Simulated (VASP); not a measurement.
# Si (P6_3/mmc) in VASP: notebook, part 2 of 2

VASP 6.6.1.

### Step 4. Single point, PBEsol (strain -0.080 along x and y, +0.000 along z)

The input, INCAR:

```
PREC = Accurate
ENCUT = 520
EDIFF = 1E-7
ISMEAR = 0
SIGMA = 0.03
LREAL = False
LASPH = True
NELM = 60
ALGO = Normal
ISIF = 2
LWAVE = False
LCHARG = False
GGA = PS
NBANDS = 16
```

The input, KPOINTS:

```
Automatic mesh
0
Gamma
  12 12 6
```

The input, POSCAR:

```
Si
1.0
    3.5248120637      0.0000000000      0.0000000000
   -1.7624060319      3.0525767907      0.0000000000
    0.0000000000      0.0000000000      6.3326220002
Si
4
Direct
    0.3333333333      0.6666666667      0.0630095000
    0.6666666667      0.3333333333      0.5630095000
    0.3333333333      0.6666666667      0.4369905000
    0.6666666667      0.3333333333      0.9369905000
```

The run is started by

```console
cat potpaw_PBE.64/Si/POTCAR > POTCAR
mpirun -np 1 vasp_std > vasp.out
```

Run time: 39 s. Hardware: 1 thread of Intel Xeon 6975P-C (Granite Rapids), shared host; peak memory 0.2 GiB.

It converged, with:

```yaml
Free_energy: -21.9389 eV
Pressure: 22.4 GPa
Largest_force: 1.540 eV/Å
Band_gap_on_the_k_mesh: zero (bands 8 and 9 overlap by 0.08 eV)
```

Forces on the atoms (eV/Å):
```
Si   0.000  0.000  1.540
Si   0.000  0.000  1.540
Si   0.000  0.000 -1.540
Si   0.000  0.000 -1.540
```

Stress tensor (GPa, compression positive):
```
30.84  0.00  0.00
 0.00 30.84  0.00
 0.00  0.00  5.64
```

Levels at points of the mesh, in eV from the Fermi level:
| k point | band 5 | band 6 | band 7 | band 8 | band 9 | band 10 | band 11 | band 12 |
| --- | --- | --- | --- | --- | --- | --- | --- | --- |
| (0.00, 0.00, 0.00) | -1.29 | -0.82 | 0.04 | 0.04 | 0.88 | 2.31 | 2.31 | 2.36 |
| (0.50, 0.00, 0.00) | -5.41 | -3.65 | -3.28 | -1.82 | 0.24 | 2.24 | 2.39 | 3.27 |
| (0.00, 0.00, 0.50) | -0.75 | -0.75 | -0.75 | -0.75 | 2.79 | 2.79 | 3.13 | 3.13 |
| (0.50, 0.00, 0.50) | -3.14 | -3.14 | -2.69 | -2.69 | 0.49 | 0.49 | 1.03 | 1.03 |

Caveat: the cell differs from its parent crystal (strain -0.080 along x and y, +0.000 along z); the cell stands under pressure; semilocal functionals underestimate gaps, so a narrow gap can read as zero; the PAW data sets were made with another functional, which shifts forces and pressure a little.

### Step 5. Single point, PBEsol (strain -0.040 along x and y, -0.080 along z)

The input, INCAR:

```
ALGO     = Normal         # electronic algorithm
EDIFF    = 1E-7           # SCF threshold, eV
ENCUT    = 520            # plane-wave cutoff, eV
GGA      = PS             # functional
ISIF     = 2              # what is computed and relaxed
ISMEAR   = 0              # smearing method
LASPH    = T              # aspherical terms in the spheres
LCHARG   = T              # write CHGCAR
LELF     = T              # ELF
LREAL    = F              # projectors in reciprocal space
LVHAR    = T            
LWAVE    = F              # write WAVECAR
NBANDS   = 16             # bands
NELM     = 100            # most SCF steps
PREC     = Accurate       # precision mode
SIGMA    = 0.03           # smearing width, eV
```

The input, KPOINTS:

```
k-points
0
Gamma
  12 12 6
```

The input, POSCAR:

```
Si
1.0
    3.6780647621      0.0000000000      0.0000000000
   -1.8390323811      3.1852975207      0.0000000000
    0.0000000000      0.0000000000      5.8260122402
Si
4
Direct
    0.3333333333      0.6666666667      0.0630095000
    0.6666666667      0.3333333333      0.5630095000
    0.3333333333      0.6666666667      0.4369905000
    0.6666666667      0.3333333333      0.9369905000
```

The run is started by

```console
cat potpaw_PBE.64/Si/POTCAR > POTCAR
mpirun -np 1 vasp_std > vasp.out
```

It took 31 s on 1 thread of Intel Xeon 6975P-C (Granite Rapids), shared host; peak memory 0.21 GiB.

Results (log left out):

```
Free energy            : -22.1626 eV
Pressure               : 21.5 GPa
Largest force          : 0.869 eV/Å
Band gap on the k mesh : zero (bands 8 and 9 overlap by 0.34 eV)
```

Forces in eV/Å, atoms in the order of the input:
```
Si   0.000  0.000 -0.869
Si   0.000  0.000 -0.869
Si   0.000  0.000  0.869
Si   0.000  0.000  0.869
```

Stress tensor (GPa, compression positive):
```
16.22  0.00  0.00
 0.00 16.22  0.00
 0.00  0.00 32.04
```

Levels at points of the mesh, in eV from the Fermi level:
```csv
k point,band 5,band 6,band 7,band 8,band 9,band 10,band 11,band 12
"(0.00, 0.00, 0.00)",-1.86,-0.15,0.23,0.23,1.07,1.74,1.74,3.31
"(0.50, 0.00, 0.00)",-5.42,-3.60,-3.59,-1.38,-0.11,2.70,2.83,3.00
"(0.00, 0.00, 0.50)",-1.09,-1.09,-1.09,-1.09,2.00,2.00,2.90,2.90
"(0.50, 0.00, 0.50)",-2.78,-2.78,-2.46,-2.46,0.89,0.89,1.69,1.69
```

Caveat: the cell differs from its parent crystal (strain -0.040 along x and y, -0.080 along z); the cell stands under pressure; semilocal functionals underestimate gaps, so a narrow gap can read as zero; the PAW data sets were made with another functional, which shifts forces and pressure a little.

### Step 6. Single point, PBEsol (strain -0.080 along x and y, +0.040 along z)

The input, INCAR:

```
  ALGO = Normal
  EDIFF = 1E-6
  ENCUT = 520
  GGA = PS
  ISIF = 2
  ISMEAR = 0
  LASPH = True
  LCHARG = False
  LREAL = False
  LWAVE = False
  NBANDS = 16
  NELM = 60
  PREC = Accurate
  SIGMA = 0.03
```

KPOINTS is that of step 5.

The input, POSCAR:

```
Si
1.0
    3.5248120637      0.0000000000      0.0000000000
   -1.7624060319      3.0525767907      0.0000000000
    0.0000000000      0.0000000000      6.5859268802
Si
4
Direct
    0.3333333333      0.6666666667      0.0630095000
    0.6666666667      0.3333333333      0.5630095000
    0.3333333333      0.6666666667      0.4369905000
    0.6666666667      0.3333333333      0.9369905000
```

Potentials or basis: VASP PAW PBE potentials, release 64 (Si).

The run is started by

```console
cat potpaw_PBE.64/Si/POTCAR > POTCAR
mpirun -np 1 vasp_std > vasp.out
```

OUTCAR:

```text
EDIFF = 1E-6
   ENCUT = 520
   GGA = PS
   ISIF = 2
   ISMEAR = 0
   LASPH = True
   LREAL = False
   NELM = 60
   PREC = Accurate

 ion  position               nearest neighbor table
   1  0.333  0.667  0.063-   4 2.20   4 2.20   4 2.20   3 2.46
   2  0.667  0.333  0.563-   3 2.20   3 2.20   3 2.20   4 2.46
   3  0.333  0.667  0.437-   2 2.20   2 2.20   2 2.20   1 2.46
   4  0.667  0.333  0.937-   1 2.20   1 2.20   1 2.20   2 2.46

  LATTYP: Found a hexagonal cell.
 ALAT       =     3.5248120637
 C/A-ratio  =     1.8684476679

  Lattice vectors:

 A1 = (   3.5248120637,   0.0000000000,   0.0000000000)
 A2 = (  -1.7624060319,   3.0525767907,   0.0000000000)
 A3 = (   0.0000000000,   0.0000000000,   6.5859268802)

Analysis of symmetry for initial positions (statically):
=====================================================================
 Subroutine PRICEL returns:
 Original cell was already a primitive cell.

 Routine SETGRP: Setting up the symmetry group for a
 hexagonal supercell.

 Subroutine GETGRP returns: Found 24 space group operations
 (whereof 12 operations were pure point group operations)
[... 174 lines left out ...]
 cond. band min:       7.5911001449   @ k =   0.3333   0.3333   0.0000
 fundamental gap:      0.0376708758
 Fermi energy:         7.5646972453

 k-point     1 :       0.0000    0.0000    0.0000
  band No.  band energies     occupation
      1      -5.8413      2.00000
      2      -4.0144      2.00000
      3      -0.4807      2.00000
      4       6.4519      2.00000
      5       6.4519      2.00000
      6       6.5007      2.00000
[... 433 lines left out ...]
      3       0.3526      2.00000
      4       2.0113      2.00000
      5       2.2826      2.00000
      6       4.8528      2.00000
[... 8 lines left out ...]
     15      14.8041      0.00000
     16      15.3855      0.00000

 [... further k-points ...]

------------------------ aborting loop because EDIFF is reached ----------------------------------------

  FORCE on cell =-STRESS in cart. coord.  units (eV):
  Direction    XX          YY          ZZ          XY          YZ          ZX
  --------------------------------------------------------------------------------------
  -------------------------------------------------------------------------------------
  Total       12.2755292     12.2755292     -1.8461603     -0.0000000      0.0000000     -0.0000000
  in kB      277.5436774    277.5436774    -41.7407771     -0.0000000      0.0000000     -0.0000000
  external PRESSURE =     171.1155259 kB  Pullay stress =       0.0000000 kB

 VOLUME and BASIS-vectors are now :
 -----------------------------------------------------------------------------
  energy-cutoff  :      520.00
  volume of cell :       70.86
      direct lattice vectors                 reciprocal lattice vectors
     3.524812064  0.000000000  0.000000000     0.283703069  0.163796043  0.000000000
    -1.762406032  3.052576791  0.000000000     0.000000000  0.327592086  0.000000000
     0.000000000  0.000000000  6.585926880     0.000000000  0.000000000  0.151838916

 POSITION                                       TOTAL-FORCE (eV/Angst)
 -----------------------------------------------------------------------------------
     -0.00000      2.03505      0.41498         0.000000      0.000000      1.729250
      1.76241      1.01753      3.70794        -0.000000      0.000000      1.729250
     -0.00000      2.03505      2.87799         0.000000      0.000000     -1.729250
      1.76241      1.01753      6.17095         0.000000      0.000000     -1.729250
 -----------------------------------------------------------------------------------
    total drift:                               -0.000000      0.000000     -0.000000

  FREE ENERGIE OF THE ION-ELECTRON SYSTEM (eV)
  ---------------------------------------------------
  free  energy   TOTEN  =       -21.9465112163 eV

  energy  without entropy=      -21.9464159746  energy(sigma->0) =      -21.94646360
```

OSZICAR:

```text
N       E                     dE             d eps       ncg     rms          rms(c)
DAV:   1     0.255926210405E+02    0.25593E+02   -0.61141E+03  2432   0.832E+02
DAV:   2    -0.209218438628E+02   -0.46514E+02   -0.41833E+02  3328   0.124E+02
DAV:   3    -0.227123762714E+02   -0.17905E+01   -0.17770E+01  3328   0.225E+01
DAV:   4    -0.227309738319E+02   -0.18598E-01   -0.18594E-01  3024   0.297E+00
DAV:   5    -0.227312458719E+02   -0.27204E-03   -0.27202E-03  3416   0.338E-01    0.845E+00
DAV:   6    -0.221558521241E+02    0.57539E+00   -0.30455E-01  2912   0.284E+00    0.502E+00
DAV:   7    -0.219474662530E+02    0.20839E+00   -0.50688E-01  3192   0.362E+00    0.568E-01
DAV:   8    -0.219467019155E+02    0.76434E-03   -0.61243E-02  2784   0.144E+00    0.296E-01
DAV:   9    -0.219468820732E+02   -0.18016E-03   -0.31319E-03  2992   0.350E-01    0.134E-01
DAV:  10    -0.219465054513E+02    0.37662E-03   -0.82422E-04  2960   0.174E-01    0.442E-02
DAV:  11    -0.219465128688E+02   -0.74176E-05   -0.12500E-04  3384   0.574E-02    0.391E-02
DAV:  12    -0.219465151083E+02   -0.22394E-05   -0.55473E-06  2864   0.139E-02    0.520E-02
DAV:  13    -0.219465110933E+02    0.40149E-05   -0.99776E-06  2936   0.171E-02    0.100E-02
DAV:  14    -0.219465112163E+02   -0.12296E-06   -0.11949E-06  1872   0.595E-03
   1 F= -.21946511E+02 E0= -.21946464E+02  d E =-.952417E-04
```

Run time: 32 s. Hardware: 1 thread of Intel Xeon 6975P-C (Granite Rapids), shared host; peak memory 0.21 GiB.

Results:

* Free energy: -21.9465 eV
* Pressure: 17.1 GPa
* Largest force: 1.729 eV/Å
* Band gap on the k mesh: 0.04 eV (least direct gap 0.14 eV)

Forces on the atoms (eV/Å):
```
Si   0.000  0.000  1.729
Si   0.000  0.000  1.729
Si   0.000  0.000 -1.729
Si   0.000  0.000 -1.729
```

Levels at points of the mesh, in eV from the valence-band top:
```csv
k point,band 4,band 5,band 6,band 7,band 8,band 9,band 10,band 11,band 12,band 13
"(0.00, 0.00, 0.00)",-1.10,-1.10,-1.05,0.00,0.00,0.14,2.48,2.48,2.60,4.10
"(0.50, 0.00, 0.00)",-7.09,-5.21,-3.50,-3.10,-1.88,0.42,2.12,2.23,2.89,3.43
"(0.00, 0.00, 0.50)",-5.41,-0.64,-0.64,-0.64,-0.64,2.87,2.87,3.21,3.21,3.21
"(0.50, 0.00, 0.50)",-8.10,-3.22,-3.22,-2.59,-2.59,0.25,0.25,1.10,1.10,5.60
```

Caveat: the cell differs from its parent crystal (strain -0.080 along x and y, +0.040 along z); the cell stands under pressure; the PAW data sets were made with another functional, which shifts forces and pressure a little. A k mesh can miss the band edges.

### Step 7. Summary

| cell | gap on the mesh (eV) | pressure (GPa) | largest force (eV/Å) |
| --- | --- | --- | --- |
| a = 3.525, b = 3.525, c = 5.826 Å, angles 90.0, 90.0, 120.0°, 4 atoms | none | 38.1 | 0.16 |
| a = 3.525, b = 3.525, c = 6.079 Å, angles 90.0, 90.0, 120.0°, 4 atoms | none | 29.3 | 1.04 |
| a = 3.525, b = 3.525, c = 6.333 Å, angles 90.0, 90.0, 120.0°, 4 atoms | none | 22.4 | 1.54 |
| a = 3.678, b = 3.678, c = 5.826 Å, angles 90.0, 90.0, 120.0°, 4 atoms | none | 21.5 | 0.87 |
| a = 3.525, b = 3.525, c = 6.586 Å, angles 90.0, 90.0, 120.0°, 4 atoms | 0.04 | 17.1 | 1.73 |

Alike in all rows: task single point; level PBEsol; potentials or basis VASP PAW PBE potentials, release 64 (Si); no spin polarisation; k mesh 12 × 12 × 6; cutoff (eV) 520; smearing gaussian 0.03 eV.

Caveats: the cell stands under pressure; the PAW data sets were made with another functional, which shifts forces and pressure a little; semilocal functionals underestimate gaps, so a narrow gap can read as zero (at least some runs).

Total energies depend on the potentials used, so only differences within one code and one set of settings carry meaning.
